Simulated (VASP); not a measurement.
# Ge (R-3m) in VASP: relaxation of cell and atoms with PBEsol

Aim: the relaxation of cell and atoms of Ge with PBEsol.

Program: VASP 6.6.1. These are calculated values, not measurements. Logs are shortened: lines on timing, memory, paths and dates and some standing lists are left out, and cuts for length are marked.

## (1) The cell of the first run

The structure is trigonal, space group R-3m (No. 166). Conventional cell: a = 7.338 Å, b = 7.338 Å, c = 18.771 Å, α = 90.00°, β = 90.00°, γ = 120.00°. Within 3.3 Å of Ge (site symmetry m) lie 6 Ge at 2.49 to 2.70 Å. Ge (site symmetry m) has 7 Ge at 2.66 to 3.00 Å within 3.5 Å.

## (2) Relaxation of cell and atoms, PBEsol

Input file INCAR:

```
SYSTEM = Ge
  ALGO = Normal
  EDIFF = 1E-6
  EDIFFG = -0.04
  ENCUT = 600
  GGA = PS
  IBRION = 2
  ISIF = 3
  ISMEAR = 0
  LASPH = .True.
  LCHARG = .False.
  LREAL = .False.
  LWAVE = .False.
  NELM = 100
  NSW = 90
  PREC = Accurate
  SIGMA = 0.1
```

Input file KPOINTS:

```
k-points
0
Gamma
  3 3 3
  0 0 0
```

Input file POSCAR:

```
Ge
1.0
    3.6689249105      2.1182547847      6.2569924743
   -3.6689249105      2.1182547847      6.2569924743
    0.0000000000     -4.2365095693      6.2569924743
Ge
12
Direct
    0.0101900000      0.6536100000      0.0101900000
    0.0101900000      0.0101900000      0.6536100000
    0.6536100000      0.0101900000      0.0101900000
    0.9898100000      0.3463900000      0.9898100000
    0.3463900000      0.9898100000      0.9898100000
    0.9898100000      0.9898100000      0.3463900000
    0.2211800000      0.6306000000      0.2211800000
    0.2211800000      0.2211800000      0.6306000000
    0.6306000000      0.2211800000      0.2211800000
    0.7788200000      0.3694000000      0.7788200000
    0.3694000000      0.7788200000      0.7788200000
    0.7788200000      0.7788200000      0.3694000000
```

Potentials or basis: VASP PAW PBE potentials, release 64 (Ge_d).

On the command line:

```sh
cat potpaw_PBE.64/Ge_d/POTCAR > POTCAR
mpirun -np 1 vasp_std > vasp.out
```

OUTCAR:

```text
SYSTEM = Ge
   EDIFF = 1E-6
   EDIFFG = -0.04
   ENCUT = 600
   GGA = PS
   IBRION = 2
   ISIF = 3
   ISMEAR = 0
   LASPH = .True.
   LREAL = .False.
   NELM = 100
   NSW = 90
   PREC = Accurate

 ion  position               nearest neighbor table
   1  0.010  0.654  0.010-   4 2.49   2 2.62   3 2.62   7 2.69  12 2.70  11 2.70
   2  0.010  0.010  0.654-   6 2.49   3 2.62   1 2.62   8 2.69  10 2.70  11 2.70
   3  0.654  0.010  0.010-   5 2.49   2 2.62   1 2.62   9 2.69  12 2.70  10 2.70
   4  0.990  0.346  0.990-   1 2.49   6 2.62   5 2.62  10 2.69   8 2.70   9 2.70
   5  0.346  0.990  0.990-   3 2.49   6 2.62   4 2.62  11 2.69   8 2.70   7 2.70
   6  0.990  0.990  0.346-   2 2.49   4 2.62   5 2.62  12 2.69   9 2.70   7 2.70
   7  0.221  0.631  0.221-  11 2.66  12 2.66   1 2.69   5 2.70   6 2.70
   8  0.221  0.221  0.631-  10 2.66  11 2.66   2 2.69   4 2.70   5 2.70
   9  0.631  0.221  0.221-  10 2.66  12 2.66   3 2.69   4 2.70   6 2.70
  10  0.779  0.369  0.779-   9 2.66   8 2.66   4 2.69   3 2.70   2 2.70
  11  0.369  0.779  0.779-   7 2.66   8 2.66   5 2.69   1 2.70   2 2.70
  12  0.779  0.779  0.369-   7 2.66   9 2.66   6 2.69   3 2.70   1 2.70

  LATTYP: Found a trigonal (rhomboedric) cell.
 ALAT       =     7.5563197494
 COS(alpha) =     0.5284942553

  Lattice vectors:

 A1 = (   3.6689249105,   2.1182547847,   6.2569924743)
 A2 = (  -3.6689249105,   2.1182547847,   6.2569924743)
 A3 = (   0.0000000000,  -4.2365095693,   6.2569924743)

Analysis of symmetry for initial positions (statically):
=====================================================================
 Subroutine PRICEL returns:
 Original cell was already a primitive cell.

 Routine SETGRP: Setting up the symmetry group for a
 trigonal (rhombohedral) supercell.

 Subroutine GETGRP returns: Found 12 space group operations
 (whereof 12 operations were pure point group operations)
 out of a pool of 12 trial point group operations.

The static configuration has the point symmetry D_3d.

Analysis of symmetry for dynamics (positions and initial velocities):
=====================================================================
 Subroutine PRICEL returns:
 Original cell was already a primitive cell.

 Routine SETGRP: Setting up the symmetry group for a
 trigonal (rhombohedral) supercell.

 Subroutine GETGRP returns: Found 12 space group operations
 (whereof 12 operations were pure point group operations)
 out of a pool of 12 trial point group operations.

The dynamic configuration has the point symmetry D_3d.

 Subroutine INISYM returns: Found 12 space group operations
 (whereof 12 operations are pure point group operations),
 and found     1 'primitive' translations

[... 122 lines left out ...]
   AEXX    =    0.0000 exact exchange contribution
   IVDW    =     0    specifies the selected vdW correction
   LEPSILON=     F    determine dielectric tensor
   LRPA    =     F    only Hartree local field effects (RPA)
 conjugate gradient relaxation of ions
 non-spin polarized calculation
 Gauss-broadening in eV      SIGMA  =   0.10
  energy-cutoff  :      600.00
  volume of cell :      291.77
 maximum number of plane-waves:      9751
   NGX = 31   NGY = 31   NGZ = 31

--------------------------------------- Ionic step        1  -------------------------------------------

 number of electron     168.0000051 magnetization

 Free energy of the ion-electron system (eV)
  ---------------------------------------------------
  ext. energy  EPLUGINS =         0.00000000
  ---------------------------------------------------
  free energy    TOTEN  =       -53.69992242 eV

  energy without entropy =      -53.67755053  energy(sigma->0) =      -53.68873648

------------------------ aborting loop because EDIFF is reached ----------------------------------------

  FORCE on cell =-STRESS in cart. coord.  units (eV):
  Direction    XX          YY          ZZ          XY          YZ          ZX
  --------------------------------------------------------------------------------------
  -------------------------------------------------------------------------------------
  Total        3.9867109      3.9867109     12.1963400      0.0000000      0.0000000      0.0000000
  in kB       21.8923018     21.8923018     66.9739946      0.0000000      0.0000000      0.0000000
  external PRESSURE =      36.9195327 kB  Pullay stress =       0.0000000 kB
[... 119 lines left out ...]
  FREE ENERGIE OF THE ION-ELECTRON SYSTEM (eV)
  ---------------------------------------------------
  free  energy   TOTEN  =       -54.1590821235 eV

  energy  without entropy=      -54.1343010254  energy(sigma->0) =      -54.14669157

[... ionic steps 4 to 16 ...]

--------------------------------------- Ionic step       17  -------------------------------------------

 number of electron     167.9999978 magnetization

------------------------ aborting loop because EDIFF is reached ----------------------------------------
[... 87 lines left out ...]
--------------------------------------- Ionic step       19  -------------------------------------------

 number of electron     167.9999971 magnetization

 Free energy of the ion-electron system (eV)
  ---------------------------------------------------
  ext. energy  EPLUGINS =         0.00000000
  ---------------------------------------------------
  free energy    TOTEN  =       -54.58361852 eV

  energy without entropy =      -54.56596515  energy(sigma->0) =      -54.57479184

 E-fermi :   4.5191     XC(G=0):  -9.8161

 val. band max:        3.9895283912   @ k =  -0.3333   0.3333   0.0000
 cond. band min:       4.5314092128   @ k =  -0.3333   0.3333   0.3333
 fundamental gap:      0.5418808216
 Fermi energy:         4.5191441773

 k-point     1 :       0.0000    0.0000    0.0000
  band No.  band energies     occupation
      1     -20.5219      2.00000
      2     -20.4956      2.00000
      3     -20.4956      2.00000
      4     -20.4935      2.00000
      5     -20.4928      2.00000
      6     -20.4928      2.00000
[... 583 lines left out ...]
     95       7.8465      0.00000
     96       8.0192      0.00000
 [bands above 96 left out]

------------------------ aborting loop because EDIFF is reached ----------------------------------------

  FORCE on cell =-STRESS in cart. coord.  units (eV):
  Direction    XX          YY          ZZ          XY          YZ          ZX
  --------------------------------------------------------------------------------------
  -------------------------------------------------------------------------------------
  Total        0.0276902      0.0276902     -0.0580770      0.0000000     -0.0000000     -0.0000000
  in kB        0.1522637      0.1522637     -0.3193552      0.0000000     -0.0000000     -0.0000000
  external PRESSURE =      -0.0049426 kB  Pullay stress =       0.0000000 kB
[... 27 lines left out ...]
  FREE ENERGIE OF THE ION-ELECTRON SYSTEM (eV)
  ---------------------------------------------------
  free  energy   TOTEN  =       -54.5836185241 eV

  energy  without entropy=      -54.5659651481  energy(sigma->0) =      -54.57479184

 reached required accuracy - stopping structural energy minimisation
```

OSZICAR:

```text
N       E                     dE             d eps       ncg     rms          rms(c)
DAV:   1     0.247205513468E+04    0.24721E+04   -0.78486E+04  1404   0.494E+03
DAV:   2     0.496540956651E+03   -0.19755E+04   -0.19187E+04  1200   0.126E+03
DAV:   3     0.199538951295E+02   -0.47659E+03   -0.46177E+03  1200   0.307E+02
DAV:   4    -0.496552574441E+02   -0.69609E+02   -0.65893E+02  1376   0.114E+02
[... 215 lines left out ...]
DAV:   3    -0.545836159700E+02    0.14738E-03   -0.59699E-04  1512   0.392E-01    0.165E-02
DAV:   4    -0.545836197549E+02   -0.37849E-05   -0.17193E-04  1252   0.268E-01    0.763E-03
DAV:   5    -0.545836197237E+02    0.31185E-07   -0.46445E-05  1432   0.772E-02    0.507E-03
DAV:   6    -0.545836184603E+02    0.12635E-05   -0.98754E-06  1100   0.580E-02    0.207E-03
DAV:   7    -0.545836185241E+02   -0.63879E-07   -0.24832E-06   812   0.270E-02
  19 F= -.54583619E+02 E0= -.54574792E+02  d E =-.604817E-03
```

CONTCAR:

```text
Ge
   1.00000000000000
     3.5514788043589007    2.0504472437100021    6.6685578906698613
    -3.5514788043589007    2.0504472437100021    6.6685578906698613
     0.0000000000000000   -4.1008944873169533    6.6685578906676426
  Ge
    12
Direct
     0.0237442429677068    0.6349087761569535    0.0237442429676989
     0.0237442429676998    0.0237442429676998    0.6349087761569582
     0.6349087761569535    0.0237442429677068    0.0237442429676989
     0.9762557570322935    0.3650912238430467    0.9762557570323013
     0.3650912238430467    0.9762557570322935    0.9762557570323013
     0.9762557570323003    0.9762557570323003    0.3650912238430419
     0.2368930168197410    0.6181597955829983    0.2368930168197315
     0.2368930168197307    0.2368930168197307    0.6181597955830060
     0.6181597955829983    0.2368930168197410    0.2368930168197315
     0.7631069831802589    0.3818402044170014    0.7631069831802684
     0.3818402044170014    0.7631069831802589    0.7631069831802684
     0.7631069831802689    0.7631069831802689    0.3818402044169941

  0.00000000E+00  0.00000000E+00  0.00000000E+00
  0.00000000E+00  0.00000000E+00  0.00000000E+00
  0.00000000E+00  0.00000000E+00  0.00000000E+00
  0.00000000E+00  0.00000000E+00  0.00000000E+00
  0.00000000E+00  0.00000000E+00  0.00000000E+00
  0.00000000E+00  0.00000000E+00  0.00000000E+00
  0.00000000E+00  0.00000000E+00  0.00000000E+00
  0.00000000E+00  0.00000000E+00  0.00000000E+00
  0.00000000E+00  0.00000000E+00  0.00000000E+00
  0.00000000E+00  0.00000000E+00  0.00000000E+00
  0.00000000E+00  0.00000000E+00  0.00000000E+00
  0.00000000E+00  0.00000000E+00  0.00000000E+00
```

It took 45 min on 1 thread of Intel Xeon Platinum 8559C (Emerald Rapids), shared host; peak memory 0.62 GiB.

Results:

| Quantity | Value |
| --- | --- |
| Free energy | -54.5836 eV |
| Relaxed volume | 24.28 Å³/atom |
| Relaxed cell | a = 7.829 Å, b = 7.829 Å, c = 7.829 Å, α = 53.96°, β = 53.96°, γ = 53.96° |
| Space group after relaxing (to 0.1 Å) | R-3m (No. 166) |
| Energy gained by relaxing | 73.6 meV/atom |
| Ionic steps | 19 |
| Pressure after relaxing | 0.0 GPa |
| Largest force after relaxing | 0.016 eV/Å |
| Band gap on the k mesh | zero (bands 84 and 85 overlap by 0.99 eV) |

Forces on the atoms (eV/Å):
```
Ge   0.008 -0.004  0.014
Ge   0.000  0.009  0.014
Ge  -0.008 -0.004  0.014
Ge  -0.008  0.004 -0.014
Ge   0.008  0.004 -0.014
Ge   0.000 -0.009 -0.014
Ge   0.006 -0.003  0.003
Ge   0.000  0.007  0.003
Ge  -0.006 -0.003  0.003
Ge  -0.006  0.003 -0.003
Ge   0.006  0.003 -0.003
Ge   0.000 -0.007 -0.003
```

Step by step:
```tsv
step	energy change (eV)	largest force (eV/Å)	pressure (GPa)	volume (Å³)
1	0.0000	1.0227	3.69	291.77
2	-0.4559	0.2483	-1.40	315.96
3	-0.4592	0.2708	-1.07	313.87
4	-0.5724	0.2875	-0.79	309.33
5	-0.6489	0.7292	0.49	298.74
6	-0.6587	0.5953	0.07	301.79
7	-0.7439	0.3953	-0.07	298.98
8	-0.7878	0.3546	0.04	294.51
9	-0.8342	0.2153	0.00	293.95
10	-0.8469	0.1766	0.00	293.47
11	-0.8618	0.1278	-0.04	293.33
12	-0.8671	0.0950	0.01	293.19
13	-0.8764	0.0496	-0.12	293.22
14	-0.8805	0.0511	-0.30	293.24
15	-0.8821	0.0431	0.24	289.74
16	-0.8831	0.0406	0.10	291.05
17	-0.8830	0.0414	-0.07	291.47
18	-0.8831	0.0408	0.02	291.24
19	-0.8837	0.0164	0.00	291.37
```

Final structure:
```cif
data_structure
_symmetry_space_group_name_H-M 'P 1'
_symmetry_Int_Tables_number 1
_cell_length_a 7.8286
_cell_length_b 7.8286
_cell_length_c 7.8286
_cell_angle_alpha 53.957
_cell_angle_beta 53.957
_cell_angle_gamma 53.957
_cell_volume 291.37
loop_
_atom_site_label
_atom_site_type_symbol
_atom_site_fract_x
_atom_site_fract_y
_atom_site_fract_z
_atom_site_occupancy
Ge1 Ge 0.02374 0.63491 0.02374 1
Ge2 Ge 0.02374 0.02374 0.63491 1
Ge3 Ge 0.63491 0.02374 0.02374 1
Ge4 Ge 0.97626 0.36509 0.97626 1
Ge5 Ge 0.36509 0.97626 0.97626 1
Ge6 Ge 0.97626 0.97626 0.36509 1
Ge7 Ge 0.23689 0.61816 0.23689 1
Ge8 Ge 0.23689 0.23689 0.61816 1
Ge9 Ge 0.61816 0.23689 0.23689 1
Ge10 Ge 0.76311 0.38184 0.76311 1
Ge11 Ge 0.38184 0.76311 0.76311 1
Ge12 Ge 0.76311 0.76311 0.38184 1
```

Caveat: the PAW data sets were made with another functional, which shifts forces and pressure a little.

The gap in the log of VASP goes by the Fermi energy; the results here count the filled bands.